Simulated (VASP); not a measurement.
# AgBr (Fm-3m) in VASP: a series of runs, part 2 of 2

VASP 6.6.1. Earlier steps stand in the parts before.

### 3 Single point, PBE

INCAR reads:

```
SYSTEM = AgBr
ALGO     = Normal         ! electronic algorithm
EDIFF    = 1E-6           ! SCF threshold, eV
ENCUT    = 500            ! plane-wave cutoff, eV
GGA      = PE             ! functional
GGA_COMPAT= .FALSE.      
ISIF     = 2              ! what is computed and relaxed
ISMEAR   = 0              ! smearing method
LASPH    = .TRUE.         ! aspherical terms in the spheres
LCHARG   = .FALSE.        ! write CHGCAR
LREAL    = .FALSE.        ! projectors in reciprocal space
LWAVE    = .FALSE.        ! write WAVECAR
NBANDS   = 16             ! bands
NELM     = 120            ! most SCF steps
PREC     = Accurate       ! precision mode
SIGMA    = 0.02           ! smearing width, eV
```

KPOINTS reads:

```
k-points
0
G
  8 8 8
  0 0 0
```

POSCAR reads:

```
AgBr
1.0
    0.0000000000      2.9207063928      2.9207063928
    2.9207063928      0.0000000000      2.9207063928
    2.9207063928      2.9207063928      0.0000000000
Ag Br
1 1
Direct
    0.0000000000      0.0000000000      0.0000000000
    0.5000000000      0.5000000000      0.5000000000
```

Potentials or basis: VASP PAW PBE potentials, release 64 (Ag, Br).

The run is started by

```console
$ cat potpaw_PBE.64/Ag/POTCAR potpaw_PBE.64/Br/POTCAR > POTCAR
$ mpirun -np 1 vasp_std > vasp.out
```

OUTCAR:

```text
SYSTEM = AgBr
   EDIFF = 1E-6
   ENCUT = 500
   GGA = PE
   ISIF = 2
   ISMEAR = 0
   LASPH = .TRUE.
   LREAL = .FALSE.
   NELM = 120
   PREC = Accurate

 ion  position               nearest neighbor table
   1  0.000  0.000  0.000-   2 2.92   2 2.92   2 2.92   2 2.92   2 2.92   2 2.92
   2  0.500  0.500  0.500-   1 2.92   1 2.92   1 2.92   1 2.92   1 2.92   1 2.92

  LATTYP: Found a face centered cubic cell.
 ALAT       =     5.8414127856

  Lattice vectors:

 A1 = (   0.0000000000,   2.9207063928,   2.9207063928)
 A2 = (   2.9207063928,   0.0000000000,   2.9207063928)
 A3 = (   2.9207063928,   2.9207063928,   0.0000000000)

Analysis of symmetry for initial positions (statically):
=====================================================================
 Subroutine PRICEL returns:
 Original cell was already a primitive cell.

 Routine SETGRP: Setting up the symmetry group for a
 face centered cubic supercell.

 Subroutine GETGRP returns: Found 48 space group operations
 (whereof 48 operations were pure point group operations)
 out of a pool of 48 trial point group operations.

The static configuration has the point symmetry O_h .

Analysis of symmetry for dynamics (positions and initial velocities):
=====================================================================
 Subroutine PRICEL returns:
 Original cell was already a primitive cell.

 Routine SETGRP: Setting up the symmetry group for a
 face centered cubic supercell.

 Subroutine GETGRP returns: Found 48 space group operations
 (whereof 48 operations were pure point group operations)
 out of a pool of 48 trial point group operations.

The dynamic configuration has the point symmetry O_h .

 Subroutine INISYM returns: Found 48 space group operations
 (whereof 48 operations are pure point group operations),
 and found     1 'primitive' translations

----------------------------------------------------------------------------------------

                                     Primitive cell

  volume of cell :      49.8303

  direct lattice vectors                    reciprocal lattice vectors
     0.000000000  2.920706393  2.920706393    -0.171191463  0.171191463  0.171191463
     2.920706393  0.000000000  2.920706393     0.171191463 -0.171191463  0.171191463
     2.920706393  2.920706393  0.000000000     0.171191463  0.171191463 -0.171191463

  length of vectors
     4.130502592  4.130502592  4.130502592     0.296512312  0.296512312  0.296512312

  position of ions in fractional coordinates (direct lattice)
     0.000000000  0.000000000  0.000000000
     0.500000000  0.500000000  0.500000000

  ion indices of the primitive-cell ions
   primitive index   ion index
                 1           1
                 2           2

----------------------------------------------------------------------------------------

 KPOINTS: k-points

Automatic generation of k-mesh.
 Grid dimensions read from file:
 generate k-points for:    8    8    8

 Generating k-lattice:

  Cartesian coordinates                     Fractional coordinates (reciprocal lattice)
    -0.021398933  0.021398933  0.021398933     0.125000000  0.000000000  0.000000000
     0.021398933 -0.021398933  0.021398933     0.000000000  0.125000000  0.000000000
     0.021398933  0.021398933 -0.021398933     0.000000000  0.000000000  0.125000000

  Length of vectors
     0.037064039  0.037064039  0.037064039

  Shift w.r.t. Gamma in fractional coordinates (k-lattice)
     0.000000000  0.000000000  0.000000000

 Subroutine IBZKPT returns following result:
 ===========================================

 Found     29 irreducible k-points:

 Following reciprocal coordinates:
            Coordinates               Weight
  0.000000  0.000000  0.000000      1.000000
  0.125000  0.000000  0.000000      8.000000
  0.250000  0.000000  0.000000      8.000000
  0.375000  0.000000  0.000000      8.000000
  0.500000  0.000000  0.000000      4.000000
  0.125000  0.125000  0.000000      6.000000
[... 16 lines left out ...]
  0.500000  0.250000  0.125000     48.000000
 -0.375000  0.250000  0.125000     24.000000
 [... further k-points ...]
   k-points           NKPTS =     29   k-points in BZ     NKDIM =     29   number of bands    NBANDS=     16
   number of dos      NEDOS =    301   number of ions     NIONS =      2
   total plane-waves  NPLWV =  27000
   dimension x,y,z NGX =    30 NGY =   30 NGZ =   30
   dimension x,y,z NGXF=    60 NGYF=   60 NGZF=   60
   ions per type =               1   1
   NGX,Y,Z   is equivalent  to a cutoff of  12.07, 12.07, 12.07 a.u.
   NGXF,Y,Z  is equivalent  to a cutoff of  24.15, 24.15, 24.15 a.u.
 SYSTEM =  AgBr
   PREC   = accura    normal or accurate (medium, high low for compatibility)
   ISTART =      0    job   : 0-new  1-cont  2-samecut
   ICHARG =      2    charge: 1-file 2-atom 10-const
   ISPIN  =      1    spin polarized calculation?
   LNONCOLLINEAR =      F non collinear calculations
   LSORBIT =      F    spin-orbit coupling
   LASPH  =      T    aspherical Exc in radial PAW
   ENCUT  =  500.0 eV  36.75 Ry    6.06 a.u.   7.53  7.53  7.53*2*pi/ulx,y,z
   NELM   =    120;   NELMIN=  2; NELMDL= -5     # of ELM steps
   EDIFF  = 0.1E-05   stopping-criterion for ELM
   LREAL  =      F    real-space projection
   EDIFFG = 0.1E-04   stopping-criterion for IOM
   NSW    =      0    number of steps for IOM
   IBRION =     -1    ionic relax: 0-MD 1-quasi-New 2-CG
   NFREE  =      0    steps in history (QN), initial steepest desc. (CG)
   ISIF   =      2    stress and relaxation
   ISYM   =      2    0-nonsym 1-usesym 2-fastsym
   POTIM  = 0.5000    time-step for ionic-motion
   TEBEG  =    0.0;   TEEND  =   0.0 temperature during run
   PSTRESS=    0.0 pullay stress
   NELECT =      18.0000    total number of electrons
   NUPDOWN=      -1.0000    fix difference up-down
   EMIN   =  10.00;   EMAX   =-10.00  energy-range for DOS
   EFERMI =   0.00;   METHOD = LEGACY
   ISMEAR =     0;   SIGMA  =   0.02  broadening in eV -4-tet -1-fermi 0-gaus
   EFERMI_NEDOS =   21; number of points for ismear=-14 and -15
   IALGO  =     38    algorithm
   IMIX   =      4    mixing-type and parameters
     AMIX     =   0.40;   BMIX     =  1.00
     AMIX_MAG =   1.60;   BMIX_MAG =  1.00
  volume/ion in A,a.u.               =      24.92       168.14
  Fermi-wavevector in a.u.,A,eV,Ry     =   1.165917  2.203264 18.495260  1.359363
  Thomas-Fermi vector in A             =   2.302437
   LORBIT       =      0    0 simple, 1 ext, 2 COOP (PROOUT), +10 PAW based schemes
   GGA     = PE    functional components
   LHFCALC =     F    Hartree Fock is set to
   AEXX    =    0.0000 exact exchange contribution
   IVDW    =     0    specifies the selected vdW correction
   LEPSILON=     F    determine dielectric tensor
   LRPA    =     F    only Hartree local field effects (RPA)
 non-spin polarized calculation
 Gauss-broadening in eV      SIGMA  =   0.02
  energy-cutoff  :      500.00
  volume of cell :       49.83
 maximum number of plane-waves:      1283
   NGX = 15   NGY = 15   NGZ = 15

 number of electron      18.0000001 magnetization

 Free energy of the ion-electron system (eV)
  ---------------------------------------------------
  ext. energy  EPLUGINS =         0.00000000
  ---------------------------------------------------
  free energy    TOTEN  =        -5.00027823 eV

  energy without entropy =       -5.00027823  energy(sigma->0) =       -5.00027823

 E-fermi :   3.1149     XC(G=0):  -9.5952

 val. band max:        2.9948497078   @ k =   0.5000   0.0000   0.0000
 cond. band min:       3.6822371199   @ k =   0.0000   0.0000   0.0000
 fundamental gap:      0.6873874121
 Fermi energy:         3.1149002298

 k-point     1 :       0.0000    0.0000    0.0000
  band No.  band energies     occupation
      1     -11.7583      2.00000
      2       0.4092      2.00000
      3       0.4092      2.00000
      4       0.4097      2.00000
      5       0.4097      2.00000
      6       0.4097      2.00000
[... 8 lines left out ...]
     15      14.5664      0.00000
     16      14.5664      0.00000
[... 419 lines left out ...]
 k-point    24 :      -0.3750    0.2500    0.1250
  band No.  band energies     occupation
      1     -11.3486      2.00000
      2      -1.4479      2.00000
      3      -0.7601      2.00000
      4      -0.7426      2.00000
      5       0.6337      2.00000
      6       0.6846      2.00000
[... 8 lines left out ...]
     15      15.4307      0.00000
     16      17.1569      0.00000

 [... further k-points ...]

------------------------ aborting loop because EDIFF is reached ----------------------------------------

  FORCE on cell =-STRESS in cart. coord.  units (eV):
  Direction    XX          YY          ZZ          XY          YZ          ZX
  --------------------------------------------------------------------------------------
  -------------------------------------------------------------------------------------
  Total       -0.0136232     -0.0136232     -0.0136232     -0.0000000     -0.0000000      0.0000000
  in kB       -0.4380234     -0.4380234     -0.4380234     -0.0000000     -0.0000000      0.0000000
  external PRESSURE =      -0.4380234 kB  Pullay stress =       0.0000000 kB

 VOLUME and BASIS-vectors are now :
 -----------------------------------------------------------------------------
  energy-cutoff  :      500.00
  volume of cell :       49.83
      direct lattice vectors                 reciprocal lattice vectors
     0.000000000  2.920706393  2.920706393    -0.171191463  0.171191463  0.171191463
     2.920706393  0.000000000  2.920706393     0.171191463 -0.171191463  0.171191463
     2.920706393  2.920706393  0.000000000     0.171191463  0.171191463 -0.171191463

 POSITION                                       TOTAL-FORCE (eV/Angst)
 -----------------------------------------------------------------------------------
      0.00000      0.00000      0.00000        -0.000000      0.000000     -0.000000
      2.92071      2.92071      2.92071         0.000000     -0.000000      0.000000
 -----------------------------------------------------------------------------------
    total drift:                               -0.000000      0.000000      0.000000

  FREE ENERGIE OF THE ION-ELECTRON SYSTEM (eV)
  ---------------------------------------------------
  free  energy   TOTEN  =        -5.0002782345 eV

  energy  without entropy=       -5.0002782345  energy(sigma->0) =       -5.00027823
```

Wall time 46 s (1 thread of Intel Xeon 8259CL, shared host); peak memory 0.15 GiB.

What came out:

```yaml
Free_energy: -5.0003 eV
Pressure: 0.0 GPa
Band_gap_on_the_k_mesh: 0.69 eV (least direct gap 2.44 eV)
```

Caveat: semilocal functionals underestimate gaps, and a narrow one can read as zero.

### 4 Relaxation of cell and atoms, PBE

This run uses another cell than the first one, of 23.64 Å³/atom.

INCAR reads:

```
SYSTEM = AgBr
ALGO = Normal ; EDIFF = 1E-7
EDIFFG = -0.002 ; ENCUT = 500
GGA = PE ; GGA_COMPAT = .False.
IBRION = 2 ; ISIF = 3
ISMEAR = 0 ; LASPH = .True.
LCHARG = .False. ; LREAL = .False.
LWAVE = .False. ; NELM = 120
NELMIN = 4 ; NSW = 100
PREC = Accurate ; SIGMA = 0.02
```

KPOINTS reads:

```
k-points
0
Gamma
  8 8 8
  0 0 0
```

POSCAR reads:

```
AgBr
1.0
    0.0000000000      2.8701500000      2.8701500000
    2.8701500000      0.0000000000      2.8701500000
    2.8701500000      2.8701500000      0.0000000000
Ag Br
1 1
Direct
    0.0000000000      0.0000000000      0.0000000000
    0.5000000000      0.5000000000      0.5000000000
```

The run is started by

```console
$ cat potpaw_PBE.64/Ag/POTCAR potpaw_PBE.64/Br/POTCAR > POTCAR
$ mpirun -np 1 vasp_std > vasp.out
```

Wall time 95 s (1 thread of Intel Xeon 8259CL, shared host); peak memory 0.15 GiB.

It converged, with:

* Free energy: -5.0000 eV
* Relaxed volume: 24.89 Å³/atom
* Relaxed cell: a = 4.129 Å, b = 4.129 Å, c = 4.129 Å, α = 60.00°, β = 60.00°, γ = 60.00°
* Space group after relaxing (to 0.1 Å): Fm-3m (No. 225)
* Energy gained by relaxing: 8.4 meV/atom
* Ionic steps: 3
* Pressure after relaxing: 0.0 GPa
* Band gap on the k mesh: 0.69 eV (least direct gap 2.44 eV)

Step by step:
```csv
step,energy change (eV),largest force (eV/Å),pressure (GPa),volume (Å³)
1,0.0000,0.0000,2.28,47.29
2,-0.0167,0.0000,0.12,49.63
3,-0.0168,0.0000,0.00,49.78
```

Final structure:
```yaml
crystal:
  lattice:
    - [0.00000, 2.91968, 2.91968]
    - [2.91968, 0.00000, 2.91968]
    - [2.91968, 2.91968, 0.00000]
  atoms:
    - { symbol: Ag, position: [0.00000, 0.00000, 0.00000] }
    - { symbol: Br, position: [0.50000, 0.50000, 0.50000] }
```

Levels at points of the mesh, in eV from the valence-band top:
```tsv
k point	band 5	band 6	band 7	band 8	band 9	band 10	band 11	band 12	band 13
(0.00, 0.00, 0.00)	-2.59	-2.59	-1.75	-1.75	-1.75	0.69	9.93	9.93	9.93
(0.50, 0.00, 0.00)	-2.32	-2.32	-2.00	0.00	0.00	3.88	6.30	6.86	6.86
(0.50, 0.50, 0.00)	-2.58	-2.45	-2.23	-2.23	-2.16	1.71	7.15	8.86	10.80
```

Caveat: semilocal functionals underestimate gaps, and a narrow one can read as zero.
